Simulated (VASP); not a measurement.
Input of a VASP 6.6.1 run:

Contents of INCAR:

```
SYSTEM = ReS
PREC = Accurate
ENCUT = 520
EDIFF = 1E-7
ISMEAR = 0
SIGMA = 0.1
LREAL = .FALSE.
LASPH = .TRUE.
NELM = 150
ALGO = Normal
ISIF = 2
LWAVE = .FALSE.
LCHARG = .FALSE.
ISPIN = 2
MAGMOM = 2 -2 0 0
LORBIT = 11
LMAXMIX = 4
GGA = PE
NBANDS = 25
```

KPOINTS

```
regular mesh
0
G
  14 14 7
  0 0 0
```

The input POSCAR:

```
ReS
1.0
    2.9755249437      0.0000000000      0.0000000000
    0.0000000000      2.9755249437      0.0000000000
    0.0000000000      0.0000000000      5.9510498874
Re S
2 2
Direct
    1.0000000000      0.0000000000      0.0000000000
    1.0000000000      0.0000000000      0.5000000000
    0.5000000000      0.5000000000      0.2500000000
    0.5000000000      0.5000000000      0.7500000000
```

Potentials or basis: VASP PAW PBE potentials, release 64 (Re, S).

The run is started by

```bash
$ cat potpaw_PBE.64/Re/POTCAR potpaw_PBE.64/S/POTCAR > POTCAR
$ mpirun -np 1 vasp_std > vasp.out
```

Task: Predict the net moment.

Result: 0.00 μB per cell.

Task: Estimate the band gap on the k mesh.

Result: Zero (filled and empty bands overlap).

Task: Estimate the pressure.

Result: 0.9 GPa.

Caveat: spin-orbit coupling is left out, which moves the levels of the heavy elements.

Cost: the PBE single point behind this (4 atoms in its input) took 12 min (wall time) on one MPI rank of virtual AMD Turin. The host was shared with other jobs.
